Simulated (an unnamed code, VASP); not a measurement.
Co: VASP beside the unnamed code

```
CELL_PARAMETERS angstrom
3.74992 0.00000 0.00000
-1.87496 3.24752 0.00000
0.00000 0.00000 2.31156
ATOMIC_POSITIONS crystal
Co 0.00000 0.00000 0.00000
Co 0.33333 0.66667 0.50000
Co 0.66667 0.33333 0.50000
```

Alike in both runs: task single point; functional LDA; k mesh 11 × 11 × 15; occupations fermi-dirac, width 0.05 eV; collinear spin.

```csv
,VASP,unnamed code
version,VASP 6.6.1,unnamed code
potentials or method,"VASP PAW LDA potentials, release 64 (Co), cutoff 520 eV","plane waves (420 eV) with PAW, scalar-relativistic"
valence electrons in the cell,27,51
```

```tsv
	VASP	unnamed code	unnamed code less VASP
pressure (GPa)	23.3	25.3	+1.99
traceless stress, the component that is largest in VASP (GPa)	-2.75	-2.76	-0.009
net moment per atom (μB)	1.41	1.44	+0.034
size of the moment on the site where the two differ most (μB)	1.43	1.51	+0.073
```

LDA's correlation is that of Perdew and Zunger in VASP and of Perdew and Wang (1992) in the unnamed code. Site moments also hang on the region over which each program counts them. VASP's potentials hold 27 valence electrons a cell and the unnamed code's 51, so a difference there can come from the potentials and not from the codes.
